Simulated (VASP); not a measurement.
Input of a VASP 6.6.1 run:

The input INCAR:

```
SYSTEM = MgGeSb2
  PREC = Accurate
  ENCUT = 520
  EDIFF = 1E-6
  ISMEAR = -1
  SIGMA = 0.19
  LREAL = Auto
  LASPH = .True.
  NELM = 60
  ALGO = Normal
  ISIF = 2
  LWAVE = .False.
  LCHARG = .False.
  GGA = PS
  NBANDS = 66
```

KPOINTS

```
Automatic mesh
0
Gamma
  2 2 2
  0 0 0
```

Contents of POSCAR:

```
MgGeSb2
1.0
    8.8048220533      0.0000000000      0.0000000000
    0.0000000000      8.8048220533      0.0000000000
    0.0000000000      0.0000000000      6.4951829317
Mg Sb Ge
4 8 4
Direct
    0.0092893416      0.0002767802      0.0069930286
    0.0407651623      0.4941572895      0.0402721529
    0.4986524399     -0.0152348337     -0.0232105857
    0.5240450031      0.4908740885      0.0097071939
   -0.0100103102      0.2607228160      0.2828574683
    0.2456392630     -0.0243491576      0.7385955177
    0.0098298409      0.7558758098      0.2953371784
    0.2453686158      0.5174531606      0.7555662483
    0.4875452308      0.2496394574      0.2492425567
    0.7252572467      0.0013935546      0.7340329056
    0.4992543828      0.7392404935      0.2627477960
    0.7547237139      0.5028735360      0.7114603312
    0.2699319743      0.2660339966      0.4977357888
    0.2676506107      0.7300512107      0.5336129923
    0.7559579239      0.2744658535      0.4875114424
    0.7437330318      0.7685415968      0.4732037623
```

Potentials or basis: VASP PAW PBE potentials, release 64 (Mg, Sb, Ge_d).

The run is started by

```bash
$ cat potpaw_PBE.64/Mg/POTCAR potpaw_PBE.64/Sb/POTCAR potpaw_PBE.64/Ge_d/POTCAR > POTCAR
$ mpirun -np 1 vasp_std > vasp.out
```

What does it give for the largest force?

2.876 eV/Å.

Estimate the pressure.

1.8 GPa.

Predict the band gap on the k mesh.

zero (bands 52 and 53 overlap by 0.26 eV).

Stress tensor (GPa, compression positive):
```
 1.69  0.32 -2.53
 0.32  1.61 -0.38
-2.53 -0.38  2.09
```

Caveat: the k points lie up to 0.48 Å⁻¹ apart; the atoms stand as in a frame of molecular dynamics; semilocal functionals underestimate gaps, and a narrow one can read as zero; the PAW data sets were made with another functional, which shifts forces and pressure a little; spin-orbit coupling is left out, which moves the levels of the heavy elements.

Cost: the PBEsol single point behind this (16 atoms in its input) took 5.8 min (wall time) on one MPI rank of Intel Xeon Platinum 8559C (Emerald Rapids). The host was shared, so the time is rough.
